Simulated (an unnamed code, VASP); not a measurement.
# SiO2: VASP beside the unnamed code

INCAR

```
ALGO     = Normal         # electronic algorithm
EDIFF    = 1E-6           # SCF threshold, eV
ENCUT    = 520            # plane-wave cutoff, eV
GGA      = CA             # functional
ISIF     = 2              # what is computed and relaxed
ISMEAR   = 0              # smearing method
LASPH    = True           # aspherical terms in the spheres
LCHARG   = True           # write CHGCAR
LELF     = True           # ELF
LREAL    = False          # projectors in reciprocal space
LVHAR    = True         
LWAVE    = False          # write WAVECAR
NBANDS   = 25             # bands
NELM     = 100            # most SCF steps
PREC     = Accurate       # precision mode
SIGMA    = 0.05           # smearing width, eV
```

File KPOINTS:

```
k-points
0
Gamma
  6 6 8
```

The input POSCAR:

```
SiO2
1.0
    4.2050000000      0.0000000000      0.0000000000
    0.0000000000      4.2050000000      0.0000000000
    0.0000000000      0.0000000000      2.9168000000
Si O
2 4
Direct
    0.5000000000      0.5000000000      0.5000000000
    0.0000000000      0.0000000000      0.0000000000
    0.6944252994      0.6944252994      0.0000000000
    0.1944252994      0.8055747006      0.5000000000
    0.3055747006      0.3055747006      0.0000000000
    0.8055747006      0.1944252994      0.5000000000
```

Input for the unnamed code:

```yaml
crystal:
  lattice:
    - [4.205, 0.0, 0.0]
    - [0.0, 4.205, 0.0]
    - [0.0, 0.0, 2.9168]
  atoms:
    - { symbol: Si, position: [0.5, 0.5, 0.5] }
    - { symbol: Si, position: [0.0, 0.0, 0.0] }
    - { symbol: O, position: [0.6944252994, 0.6944252994, 0.0] }
    - { symbol: O, position: [0.1944252994, 0.8055747006, 0.5] }
    - { symbol: O, position: [0.3055747006, 0.3055747006, 0.0] }
    - { symbol: O, position: [0.8055747006, 0.1944252994, 0.5] }
basis:
  ecutwfc: 520.0
kpoints:
  mp_grid: { grid: [6, 6, 8] }
hamiltonian:
  xc: lda
  pseudopotentials: { kind: paw, paw: { folder: soft_1 } }
scf:
  occupations: { method: gaussian, width: 0.05 }
output:
  forces: true
  stress: true
  eigenvalues: true
```

Alike in both runs: task single point; functional LDA; k mesh 6 × 6 × 8; occupations gaussian, width 0.05 eV; no spin polarisation.

|  | VASP | unnamed code |
| --- | --- | --- |
| version | VASP 6.6.1 | unnamed code |
| potentials or method | VASP PAW LDA potentials, release 64 (Si, O), cutoff 520 eV | scalar-relativistic, plane waves, PAW |
| valence electrons in the cell | 32 | 32 |

```csv
,VASP,unnamed code,unnamed code less VASP
gap on the k mesh at the Fermi level (eV),3.55,3.55,+0.001
least direct gap on the mesh (eV),3.55,3.55,+0.001
rms of the force components (eV/Å),0.036,0.035,-0.0009
```

LDA's correlation is that of Perdew and Zunger in VASP and of Perdew and Wang (1992) in the unnamed code. Atom by atom the forces differ by 0.001 eV/Å (rms over components).

Cost of the runs:

|  | VASP | unnamed code |
| --- | --- | --- |
| wall time | not given | 5.3 s |
| run on | 1 core | 2 threads |
| processor | AMD EPYC 7R13 | Arm Neoverse N1 |
| launch command | `mpirun -np 1 vasp_std > vasp.out` | `dft run input.yaml --threads 2 --pin off --max-ram 4096MiB --backend cpu --events-out ev --progress --plain --runs-dir out` |

Each time is that of a single run on a shared host, so it is rough. A run may also have computed things that aren't shown. The unnamed code was a development build.
